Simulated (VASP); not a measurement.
Wanted: the native input for a VASP 6.6.1 run.

```
Task                   : single point
Functional             : PBE
Potentials or basis    : VASP PAW PBE potentials, release 64 (Sc_sv, Si)
Cutoff                 : 500 eV
k mesh                 : 6 × 6 × 6
Occupations            : gaussian, width 0.05 eV
Spin                   : no spin polarisation
Dipole correction      : no
Further INCAR settings : ALGO = Normal; EDIFF = 1e-06; NBANDS = 16
```

The structure of ScSi2 lies in POSCAR:

```
ScSi2
1.0
    3.9133394356      0.0000000000      0.0000000000
   -1.9566697178      3.3890513648      0.0000000000
    0.0000000000      0.0000000000      3.3851514960
Sc Si
1 2
Direct
    0.0000000000      0.0000000000      0.0000000000
    0.3333333333      0.6666666667      0.5000000000
    0.6666666667      0.3333333333      0.5000000000
```

The input as run:

INCAR

```
SYSTEM = ScSi2
ALGO = Normal
EDIFF = 1E-6
ENCUT = 500
GGA = PE
GGA_COMPAT = .FALSE.
ISIF = 2
ISMEAR = 0
LASPH = .TRUE.
LCHARG = .TRUE.
LELF = .TRUE.
LREAL = .FALSE.
LVHAR = .TRUE.
LWAVE = .FALSE.
NBANDS = 16
NELM = 120
PREC = Accurate
SIGMA = 0.05
```

KPOINTS

```
k-points
0
G
  6 6 6
  0 0 0
```

Potentials or basis: VASP PAW PBE potentials, release 64 (Sc_sv, Si).

Run with:

```bash
$ cat potpaw_PBE.64/Sc_sv/POTCAR potpaw_PBE.64/Si/POTCAR > POTCAR
$ mpirun -np 1 vasp_std > vasp.out
```

Results of the run:

```
Pressure               : 13.9 GPa
Band gap on the k mesh : zero (an odd number of electrons rules out a gap without spin polarisation)
```

Caveat: the cell stands under pressure; an odd number of electrons without spin polarisation forces a metal; a magnetic or distorted state may lie lower.

Run time: 22 s on 1 thread of Intel(R) Xeon(R) Processor (Emerald Rapids), with other jobs on the host, peak memory 0.17 GiB.
